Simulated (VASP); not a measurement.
# Ru6C in VASP: a series of runs

Ru6C is run at these levels: LDA; tasks: single point.

Everything below comes from runs of VASP 6.6.1. Logs are shortened: lines on timing, memory, paths and dates and some standing lists are left out, and cuts for length are marked.

## 1. The cell of the first run

The cell holds a slab with vacuum, 7 atoms: a = 2.674 Å, b = 4.227 Å, c = 20.751 Å, α = 90.00°, β = 90.00°, γ = 90.00°.

## 2. Single point, LDA

Input file INCAR:

```
SYSTEM = Ru6C
ALGO = Normal
DIPOL = 0.5 0.5 0.347
EDIFF = 1E-6
ENCUT = 520
GGA = CA
IDIPOL = 3
ISIF = 2
ISMEAR = 0
LASPH = .True.
LCHARG = .False.
LDIPOL = .True.
LREAL = .False.
LWAVE = .False.
NBANDS = 53
NELM = 100
PREC = Accurate
SIGMA = 0.1
```

Input file KPOINTS:

```
k-points
0
Gamma
  10 6 1
  0 0 0
```

Input file POSCAR:

```
Ru6C
1.0
    2.6740588497      0.0000000000      0.0000000000
    0.0000000000      4.2267609849      0.0000000000
    0.0000000000      0.0000000000     20.7512332531
Ru C
6 1
Direct
    0.0000000000      0.7500000000      0.1927596279
    0.5000000000      0.2500000000      0.2299590699
    0.5000000000      0.7500000000      0.3043579540
    0.0000000000      0.2500000000      0.3397181852
    0.0000000000      0.7500000000      0.4149217975
    0.5000000000      0.2500000000      0.4458160698
    0.8333333333      0.4500000000      0.5026941023
```

Potentials or basis: VASP PAW LDA potentials, release 64 (Ru_pv, C).

On the command line:

```bash
$ cat potpaw_LDA.64/Ru_pv/POTCAR potpaw_LDA.64/C/POTCAR > POTCAR
$ mpirun -np 1 vasp_std > vasp.out
```

OUTCAR:

```text
SYSTEM = Ru6C
   EDIFF = 1E-6
   ENCUT = 520
   GGA = CA
   ISIF = 2
   ISMEAR = 0
   LASPH = .True.
   LREAL = .False.
   NELM = 100
   PREC = Accurate

 ion  position               nearest neighbor table
   1  0.000  0.750  0.193-   2 2.62   2 2.62   2 2.62   2 2.62   3 2.67   3 2.67
   2  0.500  0.250  0.230-   1 2.62   1 2.62   1 2.62   1 2.62   3 2.62   3 2.62   4 2.64   4 2.64

   3  0.500  0.750  0.304-   4 2.61   4 2.61   4 2.61   4 2.61   2 2.62   2 2.62   5 2.66   5 2.66
                             1 2.67   1 2.67
   4  0.000  0.250  0.340-   6 2.58   6 2.58   3 2.61   3 2.61   3 2.61   3 2.61   5 2.63   5 2.63
                             2 2.64   2 2.64
   5  0.000  0.750  0.415-   7 2.26   6 2.58   6 2.58   6 2.58   6 2.58   4 2.63   4 2.63   3 2.66
                             3 2.66
   6  0.500  0.250  0.446-   7 1.70   7 2.30   4 2.58   4 2.58   5 2.58   5 2.58   5 2.58   5 2.58

   7  0.833  0.450  0.503-   6 1.70   5 2.26   6 2.30

  LATTYP: Found a simple orthorhombic cell.
 ALAT       =     2.6740588497
 B/A-ratio  =     1.5806536888
 C/A-ratio  =     7.7602006610

  Lattice vectors:

 A1 = (   2.6740588497,   0.0000000000,   0.0000000000)
 A2 = (   0.0000000000,   4.2267609849,   0.0000000000)
 A3 = (   0.0000000000,   0.0000000000,  20.7512332531)

Analysis of symmetry for initial positions (statically):
=====================================================================
 Subroutine PRICEL returns:
 Original cell was already a primitive cell.

 Routine SETGRP: Setting up the symmetry group for a
 simple orthorhombic supercell.

 Subroutine GETGRP returns: Found  1 space group operations
 (whereof  1 operations were pure point group operations)
 out of a pool of  8 trial point group operations.

The static configuration has the point symmetry C_1 .

Analysis of symmetry for dynamics (positions and initial velocities):
=====================================================================
 Subroutine PRICEL returns:
 Original cell was already a primitive cell.

 Routine SETGRP: Setting up the symmetry group for a
 simple orthorhombic supercell.

 Subroutine GETGRP returns: Found  1 space group operations
 (whereof  1 operations were pure point group operations)
 out of a pool of  8 trial point group operations.

The dynamic configuration has the point symmetry C_1 .

 Subroutine INISYM returns: Found  1 space group operations
 (whereof  1 operations are pure point group operations),
 and found     1 'primitive' translations

----------------------------------------------------------------------------------------

                                     Primitive cell

  volume of cell :     234.5430

  direct lattice vectors                    reciprocal lattice vectors
     2.674058850  0.000000000  0.000000000     0.373963348  0.000000000  0.000000000
     0.000000000  4.226760985  0.000000000     0.000000000  0.236587780  0.000000000
     0.000000000  0.000000000 20.751233253     0.000000000  0.000000000  0.048189907

  length of vectors
     2.674058850  4.226760985 20.751233253     0.373963348  0.236587780  0.048189907

  position of ions in fractional coordinates (direct lattice)
     0.000000000  0.750000000  0.192759628
     0.500000000  0.250000000  0.229959070
     0.500000000  0.750000000  0.304357954
     0.000000000  0.250000000  0.339718185
     0.000000000  0.750000000  0.414921797
     0.500000000  0.250000000  0.445816070
     0.833333333  0.450000000  0.502694102

  ion indices of the primitive-cell ions
   primitive index   ion index
                 1           1
                 2           2
                 3           3
                 4           4
                 5           5
                 6           6
                 7           7

----------------------------------------------------------------------------------------

 KPOINTS: k-points

Automatic generation of k-mesh.
 Grid dimensions read from file:
 generate k-points for:   10    6    1

 Generating k-lattice:

  Cartesian coordinates                     Fractional coordinates (reciprocal lattice)
     0.037396335  0.000000000  0.000000000     0.100000000  0.000000000  0.000000000
     0.000000000  0.039431297  0.000000000     0.000000000  0.166666667  0.000000000
     0.000000000  0.000000000  0.048189907     0.000000000  0.000000000  1.000000000

  Length of vectors
     0.037396335  0.039431297  0.048189907

  Shift w.r.t. Gamma in fractional coordinates (k-lattice)
     0.000000000  0.000000000  0.000000000

 Subroutine IBZKPT returns following result:
 ===========================================

 Found     32 irreducible k-points:

 Following reciprocal coordinates:
            Coordinates               Weight
  0.000000  0.000000  0.000000      1.000000
  0.100000  0.000000  0.000000      2.000000
  0.200000  0.000000  0.000000      2.000000
  0.300000  0.000000  0.000000      2.000000
  0.400000  0.000000  0.000000      2.000000
  0.500000  0.000000  0.000000      1.000000
[... 16 lines left out ...]
  0.300000 -0.333333  0.000000      2.000000
  0.400000  0.333333  0.000000      2.000000
 [... further k-points ...]
   k-points           NKPTS =     32   k-points in BZ     NKDIM =     32   number of bands    NBANDS=     53
   number of dos      NEDOS =    301   number of ions     NIONS =      7
   total plane-waves  NPLWV = 102400
   dimension x,y,z NGX =    20 NGY =   32 NGZ =  160
   dimension x,y,z NGXF=    40 NGYF=   64 NGZF=  320
   ions per type =               6   1
   NGX,Y,Z   is equivalent  to a cutoff of  12.43, 12.59, 12.82 a.u.
   NGXF,Y,Z  is equivalent  to a cutoff of  24.87, 25.17, 25.64 a.u.
 SYSTEM =  Ru6C
   PREC   = accura    normal or accurate (medium, high low for compatibility)
   ISTART =      0    job   : 0-new  1-cont  2-samecut
   ICHARG =      2    charge: 1-file 2-atom 10-const
   ISPIN  =      1    spin polarized calculation?
   LNONCOLLINEAR =      F non collinear calculations
   LSORBIT =      F    spin-orbit coupling
   LASPH  =      T    aspherical Exc in radial PAW
   ENCUT  =  520.0 eV  38.22 Ry    6.18 a.u.   4.97  7.86 38.58*2*pi/ulx,y,z
   NELM   =    100;   NELMIN=  2; NELMDL= -5     # of ELM steps
   EDIFF  = 0.1E-05   stopping-criterion for ELM
   LREAL  =      F    real-space projection
   EDIFFG = 0.1E-04   stopping-criterion for IOM
   NSW    =      0    number of steps for IOM
   IBRION =     -1    ionic relax: 0-MD 1-quasi-New 2-CG
   NFREE  =      0    steps in history (QN), initial steepest desc. (CG)
   ISIF   =      2    stress and relaxation
   ISYM   =      2    0-nonsym 1-usesym 2-fastsym
   POTIM  = 0.5000    time-step for ionic-motion
   TEBEG  =    0.0;   TEEND  =   0.0 temperature during run
   PSTRESS=    0.0 pullay stress
   NELECT =      88.0000    total number of electrons
   NUPDOWN=      -1.0000    fix difference up-down
   EMIN   =  10.00;   EMAX   =-10.00  energy-range for DOS
   EFERMI =   0.00;   METHOD = LEGACY
   ISMEAR =     0;   SIGMA  =   0.10  broadening in eV -4-tet -1-fermi 0-gaus
   EFERMI_NEDOS =   21; number of points for ismear=-14 and -15
   IALGO  =     38    algorithm
   IMIX   =      4    mixing-type and parameters
     AMIX     =   0.40;   BMIX     =  1.00
     AMIX_MAG =   1.60;   BMIX_MAG =  1.00
  volume/ion in A,a.u.               =      33.51       226.11
  Fermi-wavevector in a.u.,A,eV,Ry     =   1.180760  2.231312 18.969155  1.394194
  Thomas-Fermi vector in A             =   2.317046
   LORBIT       =      0    0 simple, 1 ext, 2 COOP (PROOUT), +10 PAW based schemes
   GGA     = CA    functional components
   LHFCALC =     F    Hartree Fock is set to
   AEXX    =    0.0000 exact exchange contribution
   IVDW    =     0    specifies the selected vdW correction
   LEPSILON=     F    determine dielectric tensor
   LRPA    =     F    only Hartree local field effects (RPA)
 non-spin polarized calculation
 Gauss-broadening in eV      SIGMA  =   0.10
  energy-cutoff  :      520.00
  volume of cell :      234.54
 maximum number of plane-waves:      6366
 NGX is ok and might be reduce to    20

 dipolmoment           0.000000      0.000000     -0.482447 electrons x Angstroem

 number of electron      88.0000001 magnetization

 dipolmoment           0.000000      0.000000      0.073378 electrons x Angstroem

 Free energy of the ion-electron system (eV)
  ---------------------------------------------------
  ext. energy  EPLUGINS =         0.00000000
  ---------------------------------------------------
  free energy    TOTEN  =       -67.19257959 eV

  energy without entropy =      -67.15762903  energy(sigma->0) =      -67.17510431

 E-fermi :   1.1077     XC(G=0):  -6.2455

 val. band max:        1.0986927100   @ k =   0.4000  -0.3333   0.0000
 cond. band min:       1.1177475198   @ k =   0.3000   0.1667   0.0000
 fundamental gap:      0.0190548098
 Fermi energy:         1.1076584836

 k-point     1 :       0.0000    0.0000    0.0000
  band No.  band energies     occupation
      1     -42.7116      2.00000
      2     -42.4655      2.00000
      3     -42.2604      2.00000
      4     -42.1286      2.00000
      5     -42.0083      2.00000
      6     -41.9695      2.00000
[... 45 lines left out ...]
     52       2.8588      0.00000
     53       3.0784      0.00000

 k-point     2 :       0.1000    0.0000    0.0000
  band No.  band energies     occupation
      1     -42.6954      2.00000
      2     -42.4444      2.00000
      3     -42.2409      2.00000
      4     -42.1261      2.00000
      5     -42.0196      2.00000
      6     -41.9687      2.00000
[... 45 lines left out ...]
     52       2.9883      0.00000
     53       3.3639      0.00000

 k-point     3 :       0.2000    0.0000    0.0000
  band No.  band energies     occupation
      1     -42.6678      2.00000
      2     -42.3856      2.00000
      3     -42.2008      2.00000
      4     -42.1579      2.00000
      5     -42.0405      2.00000
      6     -41.9379      2.00000
[... 45 lines left out ...]
     52       3.1162      0.00000
     53       3.9565      0.00000
[... 1065 lines left out ...]
 k-point    23 :       0.3000   -0.3333    0.0000
  band No.  band energies     occupation
      1     -42.7648      2.00000
      2     -42.3580      2.00000
      3     -42.2708      2.00000
      4     -42.2065      2.00000
      5     -42.1037      2.00000
      6     -42.0412      2.00000
[... 45 lines left out ...]
     52       3.6874      0.00000
     53       4.1365      0.00000

 k-point    24 :       0.4000    0.3333    0.0000
  band No.  band energies     occupation
      1     -42.8191      2.00000
      2     -42.4637      2.00000
      3     -42.3587      2.00000
      4     -42.3031      2.00000
      5     -42.1444      2.00000
      6     -42.1056      2.00000
[... 45 lines left out ...]
     52       3.5494      0.00000
     53       4.0565      0.00000

 [... further k-points ...]

------------------------ aborting loop because EDIFF is reached ----------------------------------------

 vacuum level on the upper side and lower side of the slab       (xc-potential included)         0.424        -0.700

  FORCE on cell =-STRESS in cart. coord.  units (eV):
  Direction    XX          YY          ZZ          XY          YZ          ZX
  --------------------------------------------------------------------------------------
  -------------------------------------------------------------------------------------
  Total        1.1114017      0.9313811      1.4951934      1.7567975      2.4582534      3.3739523
  in kB        7.5920505      6.3623192     10.2137539     12.0007872     16.7924734     23.0476661
  external PRESSURE =       8.0560412 kB  Pullay stress =       0.0000000 kB

 VOLUME and BASIS-vectors are now :
 -----------------------------------------------------------------------------
  energy-cutoff  :      520.00
  volume of cell :      234.54
      direct lattice vectors                 reciprocal lattice vectors
     2.674058850  0.000000000  0.000000000     0.373963348  0.000000000  0.000000000
     0.000000000  4.226760985  0.000000000     0.000000000  0.236587780  0.000000000
     0.000000000  0.000000000 20.751233253     0.000000000  0.000000000  0.048189907

 POSITION                                       TOTAL-FORCE (eV/Angst)
 -----------------------------------------------------------------------------------
      0.00000      3.17007      4.00000        -0.011258      0.076675      0.858278
      1.33703      1.05669      4.77193         0.054964     -0.053502     -0.519981
      1.33703      3.17007      6.31580        -0.066563     -0.119453     -0.116315
      0.00000      1.05669      7.04957        -0.201634     -0.002461     -1.464489
      0.00000      3.17007      8.61014        -0.586523     -0.207397      0.154444
      1.33703      1.05669      9.25123        -1.346062     -1.500934      0.846226
      2.22838      1.90204     10.43152         2.157076      1.807072      0.241836
 -----------------------------------------------------------------------------------
    total drift:                               -0.000011     -0.000012     -0.002250

  FREE ENERGIE OF THE ION-ELECTRON SYSTEM (eV)
  ---------------------------------------------------
  free  energy   TOTEN  =       -67.1925795904 eV

  energy  without entropy=      -67.1576290283  energy(sigma->0) =      -67.17510431

 vacuum level on the upper side and lower side of the slab         7.283         6.132
```

Wall time 17 min (1 thread of Intel Xeon Platinum 8375C at 2.90GHz (Ice Lake), shared host); peak memory 0.44 GiB.

What came out:

| Item | Value |
| --- | --- |
| Free energy | -67.1926 eV |
| Largest force | 2.824 eV/Å |
| Band gap on the k mesh | zero (bands 44 and 45 overlap by 1.36 eV) |

Forces on the atoms (eV/Å):
```
Ru  -0.011  0.077  0.858
Ru   0.055 -0.054 -0.520
Ru  -0.067 -0.119 -0.116
Ru  -0.202 -0.002 -1.464
Ru  -0.587 -0.207  0.154
Ru  -1.346 -1.501  0.846
C    2.157  1.807  0.242
```

## 3. Single point, LDA

Input file INCAR:

```
PREC = Accurate
ENCUT = 520
EDIFF = 1E-6
ISMEAR = 0
SIGMA = 0.1
LREAL = F
LASPH = T
NELM = 100
ALGO = Normal
ISIF = 2
LWAVE = F
LCHARG = F
LDIPOL = T
IDIPOL = 3
DIPOL = 0.5 0.5 0.346
NBANDS = 53
```

Input file KPOINTS:

```
Automatic mesh
0
Gamma
  10 6 1
```

POSCAR, as its differences from that of step 2:

```diff
@@ -14,2 +14,2 @@
     0.5000000000      0.2500000000      0.4458160698
-    0.8333333333      0.4500000000      0.5026941023
+    0.8333333333      0.6500000000      0.4952148357
```

Potentials or basis: VASP PAW LDA potentials, release 64 (Ru_pv, C).

On the command line:

```bash
$ cat potpaw_LDA.64/Ru_pv/POTCAR potpaw_LDA.64/C/POTCAR > POTCAR
$ mpirun -np 1 vasp_std > vasp.out
```

Run time: 17 min. Hardware: 1 thread of Intel Xeon Platinum 8375C at 2.90GHz (Ice Lake), shared host; peak memory 0.44 GiB.

Results (log left out):

```
Free energy            : -67.0208 eV
Largest force          : 2.773 eV/Å
Band gap on the k mesh : zero (bands 44 and 45 overlap by 1.47 eV)
```

Forces on the atoms (eV/Å):
```
Ru  -0.026  0.000  1.050
Ru   0.055  0.013 -0.671
Ru   0.169 -0.084 -1.258
Ru   0.055  0.093 -0.612
Ru   0.245  1.192 -1.375
Ru   0.478  0.645  2.654
C   -0.976 -1.860  0.211
```

Levels at points of the mesh, in eV from the Fermi level:
| k point | band 42 | band 43 | band 44 | band 45 | band 46 | band 47 | band 48 | band 49 |
| --- | --- | --- | --- | --- | --- | --- | --- | --- |
| (0.00, 0.00, 0.00) | -1.40 | -1.21 | -1.03 | -0.67 | -0.20 | 0.60 | 0.95 | 1.02 |
| (0.50, 0.00, 0.00) | -0.06 | 0.11 | 0.69 | 0.93 | 1.31 | 1.42 | 1.58 | 1.88 |
| (0.00, 0.50, 0.00) | -0.84 | -0.29 | -0.10 | -0.04 | 0.25 | 0.38 | 0.50 | 0.72 |
| (0.50, 0.50, 0.00) | 0.15 | 0.46 | 0.50 | 0.89 | 1.22 | 1.32 | 1.64 | 1.77 |

## 4. Single point, LDA

Input file INCAR:

```
SYSTEM = Ru6C
ALGO = Normal
DIPOL = 0.5 0.5 0.349
EDIFF = 1E-6
ENCUT = 520
IDIPOL = 3
ISIF = 2
ISMEAR = 0
LASPH = .True.
LCHARG = .False.
LDIPOL = .True.
LREAL = .False.
LWAVE = .False.
NBANDS = 53
NELM = 60
PREC = Accurate
SIGMA = 0.1
```

Input file KPOINTS:

```
k-points
0
Gamma
  10 6 1
  0 0 0
```

POSCAR, as its differences from that of step 3:

```diff
@@ -14,2 +14,2 @@
     0.5000000000      0.2500000000      0.4458160698
-    0.8333333333      0.6500000000      0.4952148357
+    0.6666666667      0.4500000000      0.5139142420
```

On the command line:

```bash
$ cat potpaw_LDA.64/Ru_pv/POTCAR potpaw_LDA.64/C/POTCAR > POTCAR
$ mpirun -np 1 vasp_std > vasp.out
```

It took 20 min on 1 thread of Intel Xeon Platinum 8375C at 2.90GHz (Ice Lake), shared host; peak memory 0.44 GiB.

The run converged. Its results:

```
Free energy            : -66.5591 eV
Largest force          : 1.622 eV/Å
Band gap on the k mesh : zero (bands 44 and 45 overlap by 1.31 eV)
```

Forces on the atoms (eV/Å):
```
Ru   0.024  0.090  0.878
Ru   0.064 -0.075 -0.439
Ru  -0.143 -0.175 -0.028
Ru  -0.134  0.103 -1.613
Ru  -0.335 -0.189  0.101
Ru  -0.533 -0.761  0.798
C    1.057  1.007  0.303
```

Levels at points of the mesh, in eV from the Fermi level:
```csv
k point,band 42,band 43,band 44,band 45,band 46,band 47
"(0.00, 0.00, 0.00)",-1.26,-0.93,-0.81,-0.60,-0.15,0.37
"(0.50, 0.00, 0.00)",0.03,0.16,0.45,1.00,1.44,1.49
"(0.00, 0.50, 0.00)",-0.89,-0.81,-0.24,0.08,0.39,0.47
"(0.50, 0.50, 0.00)",-0.01,0.44,0.71,0.98,1.13,1.43
```

## 5. Overview

| cell | gap on the mesh (eV) | largest force (eV/Å) |
| --- | --- | --- |
| as given, atomic positions A | none | 2.82 |
| as given, atomic positions B | none | 2.77 |
| as given, atomic positions C | none | 1.62 |

Alike in all rows: task single point; level LDA; potentials or basis VASP PAW LDA potentials, release 64 (Ru_pv, C); no spin polarisation; k mesh 10 × 6 × 1; cutoff (eV) 520; smearing gaussian 0.1 eV.

Total energies depend on the potentials used, so only differences within one code and one set of settings carry meaning.

The gap in the log of VASP goes by the Fermi energy; the results here count the filled bands.